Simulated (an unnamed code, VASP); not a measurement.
KF in VASP and in the unnamed code

File INCAR:

```
SYSTEM = KF
ALGO     = Normal         ! electronic algorithm
EDIFF    = 1E-7           ! SCF threshold, eV
ENCUT    = 520            ! plane-wave cutoff, eV
GGA      = PE             ! functional
ISIF     = 2              ! what is computed and relaxed
ISMEAR   = 0              ! smearing method
LASPH    = .True.         ! aspherical terms in the spheres
LCHARG   = .False.        ! write CHGCAR
LREAL    = .False.        ! projectors in reciprocal space
LWAVE    = .False.        ! write WAVECAR
NBANDS   = 24             ! bands
NELM     = 60             ! most SCF steps
PREC     = Accurate       ! precision mode
SIGMA    = 0.01           ! smearing width, eV
```

File KPOINTS:

```
k-points
0
Gamma
  6 6 6
  0 0 0
```

Contents of POSCAR:

```
KF
1.0
    4.4847157248      0.0000000000      0.0000000000
   -2.2423578624      3.8838777464      0.0000000000
    0.0000000000      0.0000000000      5.2716949957
K F
2 2
Direct
    0.3333333333      0.6666666667      0.2500000000
    0.6666666667      0.3333333333      0.7500000000
    0.6666666667      0.3333333333      0.2500000000
    0.3333333333      0.6666666667      0.7500000000
```

Input for the unnamed code:

```yaml
crystal:
  lattice:
    - [4.4847157248, 0.0, 0.0]
    - [-2.2423578624, 3.8838777464, 0.0]
    - [0.0, 0.0, 5.2716949957]
  atoms:
    - { symbol: K, position: [0.3333333333, 0.6666666667, 0.25] }
    - { symbol: K, position: [0.6666666667, 0.3333333333, 0.75] }
    - { symbol: F, position: [0.6666666667, 0.3333333333, 0.25] }
    - { symbol: F, position: [0.3333333333, 0.6666666667, 0.75] }
kpoints:
  mp_grid: { grid: [6, 6, 6] }
  band_path:
    path:
      - [0.0, 0.0, 0.0]
      - [0.5, 0.0, 0.0]
      - [0.3333333333, 0.3333333333, 0.0]
      - [0.0, 0.0, 0.5]
      - [0.5, 0.0, 0.5]
      - [0.3333333333, 0.3333333333, 0.5]
    npoints: 1
hamiltonian:
  xc: pbe
scf:
  occupations: { method: fixed }
  n_extra_bands: 5
output:
  forces: true
  stress: true
  eigenvalues: true
```

Alike in both runs: task single point; functional PBE; k mesh 6 × 6 × 6; no spin polarisation.

|  | VASP | unnamed code |
| --- | --- | --- |
| version | VASP 6.6.1 | unnamed code |
| potentials or method | VASP PAW PBE potentials, release 64 (K_sv, F) | plane waves, PAW |
| plane-wave cutoff (eV) | 520 | 420 |
| occupations | gaussian, width 0.01 eV | fixed |
| valence electrons in the cell | 32 | 32 |

The unnamed code gave:

| Quantity | Value |
| --- | --- |
| gap on the k mesh at the Fermi level (eV) | 5.38 |
| pressure (GPa) | 1.2 |
| traceless stress, the component that is largest in VASP (GPa) | 0.29 |

Question: Estimate VASP's values.

Answer: gap on the k mesh at the Fermi level (eV): 5.37; pressure (GPa): 1.3; traceless stress, the component that is largest in VASP (GPa): 0.31.

Cost of the runs:

|  | VASP | unnamed code |
| --- | --- | --- |
| wall time | not given | 2.1 s |
| run on | 1 core | 2 threads |
| processor | Intel Xeon 8259CL | Arm Neoverse V1 |
| launch command | `mpirun -np 1 vasp_std > vasp.out` | `dft run input.yaml --threads 2 --pin off --max-ram 2764MiB --backend cpu --events-out ev --progress --plain --runs-dir out` |

Each time is that of a single run on a shared host, so it is rough. A run may also have computed things that aren't shown. The unnamed code was a development build.
